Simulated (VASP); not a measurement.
A run of VASP 6.6.1 is set up as follows.

The input INCAR:

```
PREC     = Accurate       # precision mode
ENCUT    = 500            # plane-wave cutoff, eV
EDIFF    = 1E-6           # SCF threshold, eV
ISMEAR   = 0              # smearing method
SIGMA    = 0.01           # smearing width, eV
LREAL    = False          # projectors in reciprocal space
LASPH    = True           # aspherical terms in the spheres
NELM     = 120            # most SCF steps
ALGO     = Normal         # electronic algorithm
ISIF     = 2              # what is computed and relaxed
LWAVE    = False          # write WAVECAR
LCHARG   = False          # write CHGCAR
GGA      = PS             # functional
IVDW     = 12             # dispersion correction
NBANDS   = 36             # bands
GGA_COMPAT= False
```

File KPOINTS:

```
Automatic mesh
0
Gamma
  6 6 2
```

POSCAR

```
HgTe
1.0
    4.3885611356     -0.0000027169      0.0000000000
   -2.1942782149      3.8006067879      0.0000000000
    0.0000000000      0.0000000000     10.0344212436
Hg Te
3 3
Direct
    0.6503610342      0.6503610342      0.0000000000
    0.3496389658      0.0000000000      0.6666666667
    0.0000000000      0.3496389658      0.3333333333
    0.5625552208      0.5625552208      0.5000000000
    0.4374447792      0.0000000000      0.1666666667
    0.0000000000      0.4374447792      0.8333333333
```

Potentials or basis: VASP PAW PBE potentials, release 64 (Hg, Te).

Launch:

```bash
$ cat potpaw_PBE.64/Hg/POTCAR potpaw_PBE.64/Te/POTCAR > POTCAR
$ mpirun -np 1 vasp_std > vasp.out
```

What does it give for the dispersion energy per atom?

-0.423 eV.

Estimate the band gap on the k mesh.

0.19 eV, indirect (least direct gap 0.65 eV).

Estimate the largest force.

0.033 eV/Å.

Predict the pressure.

0.2 GPa.

Forces on the atoms (eV/Å):
```
Hg  -0.001 -0.001  0.000
Hg   0.001  0.000  0.000
Hg  -0.001  0.001  0.000
Te   0.016  0.029  0.000
Te  -0.033  0.000  0.000
Te   0.016 -0.029  0.000
```

Caveat: the PAW data sets were made with another functional, which shifts forces and pressure a little; spin-orbit coupling is left out, which moves the levels of the heavy elements. A k mesh can miss the band edges.

Cost: the PBEsol+D3(BJ) single point behind this (6 atoms in its input) took 91 s on one MPI rank of Intel Xeon 6975P-C. The host was shared, so the time is rough.
